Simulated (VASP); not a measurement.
# Rh (Pm-3m) in VASP: further runs

Runs on Rh. Level: PBE. Tasks: single point.

Everything below comes from runs of VASP 6.6.1. Logs are shortened: lines on timing, memory, paths and dates and some standing lists are left out, and cuts for length are marked.

## Step 1: The cell of the first run

The structure is cubic, space group Pm-3m (No. 221). Conventional cell: a = 2.485 Å, b = 2.485 Å, c = 2.485 Å, α = 90.00°, β = 90.00°, γ = 90.00°. Within 3.3 Å of Rh (site symmetry m-3m) lie 6 Rh at 2.48 Å.

## Step 2: Single point, PBE (volume scaled by 0.9405)

INCAR reads:

```
SYSTEM = Rh
  PREC = Accurate
  ENCUT = 520
  EDIFF = 1E-6
  ISMEAR = -1
  SIGMA = 0.08
  LREAL = .False.
  LASPH = .True.
  NELM = 100
  ALGO = Normal
  ISIF = 2
  LWAVE = .False.
  LCHARG = .False.
  GGA = PE
  NBANDS = 14
```

KPOINTS reads:

```
regular mesh
0
Gamma
  14 14 14
  0 0 0
```

POSCAR reads:

```
Rh
1.0
    2.4847328017      0.0000000000      0.0000000000
    0.0000000000      2.4847328017      0.0000000000
    0.0000000000      0.0000000000      2.4847328017
Rh
1
Direct
    0.0000000000      0.0000000000      0.0000000000
```

Potentials or basis: VASP PAW PBE potentials, release 64 (Rh_pv).

Started as:

```
cat potpaw_PBE.64/Rh_pv/POTCAR > POTCAR
mpirun -np 1 vasp_std > vasp.out
```

OUTCAR:

```text
SYSTEM = Rh
   PREC = Accurate
   ENCUT = 520
   EDIFF = 1E-6
   ISMEAR = -1
   LREAL = .False.
   LASPH = .True.
   NELM = 100
   ISIF = 2
   GGA = PE

 ion  position               nearest neighbor table
   1  0.000  0.000  0.000-

  LATTYP: Found a simple cubic cell.
 ALAT       =     2.4847328017

  Lattice vectors:

 A1 = (   2.4847328017,   0.0000000000,   0.0000000000)
 A2 = (   0.0000000000,   2.4847328017,   0.0000000000)
 A3 = (   0.0000000000,   0.0000000000,   2.4847328017)

Analysis of symmetry for initial positions (statically):
=====================================================================
 Subroutine PRICEL returns:
 Original cell was already a primitive cell.

 Routine SETGRP: Setting up the symmetry group for a
 simple cubic supercell.

 Subroutine GETGRP returns: Found 48 space group operations
 (whereof 48 operations were pure point group operations)
 out of a pool of 48 trial point group operations.

The static configuration has the point symmetry O_h .

Analysis of symmetry for dynamics (positions and initial velocities):
=====================================================================
 Subroutine PRICEL returns:
 Original cell was already a primitive cell.

 Routine SETGRP: Setting up the symmetry group for a
 simple cubic supercell.

 Subroutine GETGRP returns: Found 48 space group operations
 (whereof 48 operations were pure point group operations)
 out of a pool of 48 trial point group operations.

The dynamic configuration has the point symmetry O_h .

 Subroutine INISYM returns: Found 48 space group operations
 (whereof 48 operations are pure point group operations),
 and found     1 'primitive' translations

----------------------------------------------------------------------------------------

                                     Primitive cell

  volume of cell :      15.3405

  direct lattice vectors                    reciprocal lattice vectors
     2.484732802  0.000000000  0.000000000     0.402457761  0.000000000  0.000000000
     0.000000000  2.484732802  0.000000000     0.000000000  0.402457761  0.000000000
     0.000000000  0.000000000  2.484732802     0.000000000  0.000000000  0.402457761

  length of vectors
     2.484732802  2.484732802  2.484732802     0.402457761  0.402457761  0.402457761

  position of ions in fractional coordinates (direct lattice)
     0.000000000  0.000000000  0.000000000

  ion indices of the primitive-cell ions
   primitive index   ion index
                 1           1

----------------------------------------------------------------------------------------

 KPOINTS: regular mesh

Automatic generation of k-mesh.
 Grid dimensions read from file:
 generate k-points for:   14   14   14

 Generating k-lattice:

  Cartesian coordinates                     Fractional coordinates (reciprocal lattice)
     0.028746983  0.000000000  0.000000000     0.071428571  0.000000000  0.000000000
     0.000000000  0.028746983  0.000000000     0.000000000  0.071428571  0.000000000
     0.000000000  0.000000000  0.028746983     0.000000000  0.000000000  0.071428571

  Length of vectors
     0.028746983  0.028746983  0.028746983

  Shift w.r.t. Gamma in fractional coordinates (k-lattice)
     0.000000000  0.000000000  0.000000000

 Subroutine IBZKPT returns following result:
 ===========================================

 Found    120 irreducible k-points:

 Following reciprocal coordinates:
            Coordinates               Weight
  0.000000  0.000000  0.000000      1.000000
  0.071429  0.000000  0.000000      6.000000
  0.142857  0.000000  0.000000      6.000000
  0.214286  0.000000  0.000000      6.000000
  0.285714  0.000000  0.000000      6.000000
  0.357143  0.000000  0.000000      6.000000
[... 16 lines left out ...]
  0.285714  0.214286  0.000000     24.000000
  0.357143  0.214286  0.000000     24.000000
 [... further k-points ...]
   k-points           NKPTS =    120   k-points in BZ     NKDIM =    120   number of bands    NBANDS=     14
   number of dos      NEDOS =    301   number of ions     NIONS =      1
   total plane-waves  NPLWV =   5832
   dimension x,y,z NGX =    18 NGY =   18 NGZ =   18
   dimension x,y,z NGXF=    36 NGYF=   36 NGZF=   36
   ions per type =               1
   NGX,Y,Z   is equivalent  to a cutoff of  12.04, 12.04, 12.04 a.u.
   NGXF,Y,Z  is equivalent  to a cutoff of  24.09, 24.09, 24.09 a.u.
 SYSTEM =  Rh
   PREC   = accura    normal or accurate (medium, high low for compatibility)
   ISTART =      0    job   : 0-new  1-cont  2-samecut
   ICHARG =      2    charge: 1-file 2-atom 10-const
   ISPIN  =      1    spin polarized calculation?
   LNONCOLLINEAR =      F non collinear calculations
   LSORBIT =      F    spin-orbit coupling
   LASPH  =      T    aspherical Exc in radial PAW
   ENCUT  =  520.0 eV  38.22 Ry    6.18 a.u.   4.62  4.62  4.62*2*pi/ulx,y,z
   NELM   =    100;   NELMIN=  2; NELMDL= -5     # of ELM steps
   EDIFF  = 0.1E-05   stopping-criterion for ELM
   LREAL  =      F    real-space projection
   EDIFFG = 0.1E-04   stopping-criterion for IOM
   NSW    =      0    number of steps for IOM
   IBRION =     -1    ionic relax: 0-MD 1-quasi-New 2-CG
   NFREE  =      0    steps in history (QN), initial steepest desc. (CG)
   ISIF   =      2    stress and relaxation
   ISYM   =      2    0-nonsym 1-usesym 2-fastsym
   POTIM  = 0.5000    time-step for ionic-motion
   TEBEG  =    0.0;   TEEND  =   0.0 temperature during run
   PSTRESS=    0.0 pullay stress
   NELECT =      15.0000    total number of electrons
   NUPDOWN=      -1.0000    fix difference up-down
   EMIN   =  10.00;   EMAX   =-10.00  energy-range for DOS
   EFERMI =   0.00;   METHOD = LEGACY
   ISMEAR =    -1;   SIGMA  =   0.08  broadening in eV -4-tet -1-fermi 0-gaus
   EFERMI_NEDOS =   21; number of points for ismear=-14 and -15
   IALGO  =     38    algorithm
   IMIX   =      4    mixing-type and parameters
     AMIX     =   0.40;   BMIX     =  1.00
     AMIX_MAG =   1.60;   BMIX_MAG =  1.00
  volume/ion in A,a.u.               =      15.34       103.52
  Fermi-wavevector in a.u.,A,eV,Ry     =   1.624896  3.070608 35.923284  2.640287
  Thomas-Fermi vector in A             =   2.718108
   LORBIT       =      0    0 simple, 1 ext, 2 COOP (PROOUT), +10 PAW based schemes
   GGA     = PE    functional components
[... 5 lines left out ...]
 non-spin polarized calculation
  energy-cutoff  :      520.00
  volume of cell :       15.34
 maximum number of plane-waves:       437
   NGX =  9   NGY =  9   NGZ =  9

 number of electron      14.9999998 magnetization

 Free energy of the ion-electron system (eV)
  ---------------------------------------------------
  ext. energy  EPLUGINS =         0.00000000
  ---------------------------------------------------
  free energy    TOTEN  =        -6.45244214 eV

  energy without entropy =       -6.42077122  energy(sigma->0) =       -6.43660668

 E-fermi :  10.1726     XC(G=0): -13.1752

 val. band max:       10.1723569704   @ k =   0.4286   0.2143   0.0714
 cond. band min:      10.1939441895   @ k =   0.5000   0.2143   0.0714
 fundamental gap:      0.0215872192
 Fermi energy:        10.1726333475

 k-point     1 :       0.0000    0.0000    0.0000
  band No.  band energies     occupation
      1     -35.9221      2.00000
      2     -35.9221      2.00000
      3     -35.9221      2.00000
      4       3.0372      2.00000
      5       4.6413      2.00000
      6       4.6413      2.00000
      7      11.0046      0.00006
      8      11.0046      0.00006
      9      11.0046      0.00006
     10      27.4243      0.00000
     11      27.4243      0.00000
     12      27.4243      0.00000
     13      31.2362      0.00000
     14      35.1522      0.00000

 k-point     2 :       0.0714    0.0000    0.0000
  band No.  band energies     occupation
      1     -35.9659      2.00000
      2     -35.9185      2.00000
      3     -35.9185      2.00000
      4       3.1907      2.00000
      5       4.6726      2.00000
      6       4.7891      2.00000
      7      10.8654      0.00035
      8      10.8654      0.00035
      9      11.0154      0.00005
     10      26.4088      0.00000
     11      27.6991      0.00000
     12      27.6991      0.00000
     13      31.2382      0.00000
     14      34.2742      0.00000

 k-point     3 :       0.1429    0.0000    0.0000
  band No.  band energies     occupation
      1     -36.0876      2.00000
      2     -35.9082      2.00000
      3     -35.9082      2.00000
      4       3.5928      2.00000
      5       4.7614      2.00000
      6       5.2606      2.00000
      7      10.4934      0.03562
      8      10.4934      0.03562
      9      11.0458      0.00004
     10      24.3583      0.00000
     11      28.4695      0.00000
     12      28.4695      0.00000
     13      31.2396      0.00000
     14      32.7244      0.00000

 k-point     4 :       0.2143    0.0000    0.0000
  band No.  band energies     occupation
      1     -36.2610      2.00000
      2     -35.8933      2.00000
      3     -35.8933      2.00000
      4       4.1087      2.00000
      5       4.8929      2.00000
      6       6.0984      2.00000
      7       9.9958      1.80241
      8       9.9958      1.80241
      9      11.0902      0.00002
     10      22.1811      0.00000
     11      29.6035      0.00000
     12      29.6035      0.00000
     13      31.1259      0.00000
     14      31.2404      0.00000

 k-point     5 :       0.2857    0.0000    0.0000
  band No.  band energies     occupation
      1     -36.4500      2.00000
      2     -35.8767      2.00000
      3     -35.8767      2.00000
      4       4.6309      2.00000
      5       5.0435      2.00000
      6       7.2459      2.00000
      7       9.4883      1.99961
      8       9.4883      1.99961
      9      11.1398      0.00001
     10      20.1758      0.00000
     11      29.7367      0.00000
[... 276 lines left out ...]
 k-point    22 :       0.2143    0.2143    0.0000
  band No.  band energies     occupation
      1     -36.2360      2.00000
      2     -36.2179      2.00000
      3     -35.8649      2.00000
      4       4.8949      2.00000
      5       5.9460      2.00000
      6       6.6573      2.00000
      7       9.2744      1.99997
      8      10.0262      1.72352
      9      10.2262      0.67705
     10      23.1801      0.00000
     11      24.3051      0.00000
     12      31.2286      0.00000
     13      31.3806      0.00000
     14      31.8120      0.00000

 k-point    23 :       0.2857    0.2143    0.0000
  band No.  band energies     occupation
      1     -36.4135      2.00000
      2     -36.2069      2.00000
      3     -35.8486      2.00000
      4       5.1923      2.00000
      5       6.1238      2.00000
      6       7.2942      2.00000
      7       9.5146      1.99946
      8       9.6203      1.99800
      9      10.2171      0.72909
     10      21.3509      0.00000
     11      24.9343      0.00000
     12      30.7166      0.00000
     13      31.2484      0.00000
     14      33.1529      0.00000

 k-point    24 :       0.3571    0.2143    0.0000
  band No.  band energies     occupation
      1     -36.5783      2.00000
      2     -36.1895      2.00000
      3     -35.8339      2.00000
      4       5.4530      2.00000
      5       6.1301      2.00000
      6       7.5257      2.00000
      7       9.2187      1.99999
      8      10.2749      0.43556
      9      10.6457      0.00539
     10      19.3781      0.00000
     11      25.9369      0.00000
     12      30.0349      0.00000
     13      31.2463      0.00000
     14      34.0804      0.00000

 [... further k-points ...]

------------------------ aborting loop because EDIFF is reached ----------------------------------------

  FORCE on cell =-STRESS in cart. coord.  units (eV):
  Direction    XX          YY          ZZ          XY          YZ          ZX
  --------------------------------------------------------------------------------------
  -------------------------------------------------------------------------------------
  Total        1.2592152      1.2592152      1.2592152      0.0000000      0.0000000     -0.0000000
  in kB      131.5138440    131.5138440    131.5138440      0.0000000      0.0000000     -0.0000000
  external PRESSURE =     131.5138440 kB  Pullay stress =       0.0000000 kB

 VOLUME and BASIS-vectors are now :
 -----------------------------------------------------------------------------
  energy-cutoff  :      520.00
  volume of cell :       15.34
      direct lattice vectors                 reciprocal lattice vectors
     2.484732802  0.000000000  0.000000000     0.402457761  0.000000000  0.000000000
     0.000000000  2.484732802  0.000000000     0.000000000  0.402457761  0.000000000
     0.000000000  0.000000000  2.484732802     0.000000000  0.000000000  0.402457761

 POSITION                                       TOTAL-FORCE (eV/Angst)
 -----------------------------------------------------------------------------------
      0.00000      0.00000      0.00000         0.000000      0.000000      0.000000
 -----------------------------------------------------------------------------------
    total drift:                                0.000000      0.000000      0.000000

  FREE ENERGIE OF THE ION-ELECTRON SYSTEM (eV)
  ---------------------------------------------------
  free  energy   TOTEN  =        -6.4524421391 eV

  energy  without entropy=       -6.4207712245  energy(sigma->0) =       -6.43660668
```

Run time: 11 s. Hardware: 1 thread of Intel Xeon 6975P-C, shared host; peak memory 0.13 GiB.

Results:

| Quantity | Value |
| --- | --- |
| Free energy | -6.4524 eV |
| Pressure | 13.2 GPa |

Levels at points of the mesh, in eV from the Fermi level:
| k point | band 3 | band 4 | band 5 | band 6 | band 7 | band 8 | band 9 | band 10 | band 11 | band 12 |
| --- | --- | --- | --- | --- | --- | --- | --- | --- | --- | --- |
| (0.00, 0.00, 0.00) | -46.09 | -7.14 | -5.53 | -5.53 | 0.83 | 0.83 | 0.83 | 17.25 | 17.25 | 17.25 |
| (0.50, 0.00, 0.00) | -46.02 | -4.85 | -4.61 | -1.48 | -1.48 | -0.16 | 1.06 | 6.63 | 17.61 | 21.07 |
| (0.50, 0.50, 0.00) | -45.95 | -6.08 | -3.92 | -1.04 | -1.04 | 2.53 | 5.79 | 5.79 | 13.67 | 14.49 |
| (0.50, 0.50, 0.50) | -46.74 | -4.84 | -4.84 | -4.84 | 2.68 | 2.68 | 10.05 | 12.64 | 12.64 | 12.64 |

## Step 3: Single point, PBE (volume scaled by 1.02)

INCAR reads:

```
  ALGO = Normal
  EDIFF = 1E-7
  ENCUT = 520
  GGA = PE
  ISIF = 2
  ISMEAR = -1
  LASPH = True
  LCHARG = False
  LREAL = False
  LWAVE = False
  NBANDS = 14
  NELM = 100
  PREC = Accurate
  SIGMA = 0.08
```

KPOINTS reads:

```
k-points
0
Gamma
  14 14 14
```

POSCAR reads:

```
Rh
1.0
    2.5528589342      0.0000000000      0.0000000000
    0.0000000000      2.5528589342      0.0000000000
    0.0000000000      0.0000000000      2.5528589342
Rh
1
Direct
    0.0000000000      0.0000000000      0.0000000000
```

Potentials or basis: VASP PAW PBE potentials, release 64 (Rh_pv).

Started as:

```
cat potpaw_PBE.64/Rh_pv/POTCAR > POTCAR
mpirun -np 1 vasp_std > vasp.out
```

Wall time 13 s (1 thread of Intel Xeon 6975P-C, shared host); peak memory 0.14 GiB.

The run converged. Its results:

| Item | Value |
| --- | --- |
| Free energy | -6.4872 eV |
| Pressure | -3.4 GPa |

Levels at points of the mesh, in eV from the Fermi level:
```tsv
k point	band 5	band 6	band 7	band 8	band 9	band 10
(0.00, 0.00, 0.00)	-4.93	-4.93	0.72	0.72	0.72	16.65
(0.50, 0.00, 0.00)	-4.20	-1.30	-1.30	0.05	0.91	6.00
(0.50, 0.50, 0.00)	-3.53	-0.91	-0.91	2.21	5.58	5.58
(0.50, 0.50, 0.50)	-4.27	-4.27	2.34	2.34	10.23	11.85
```
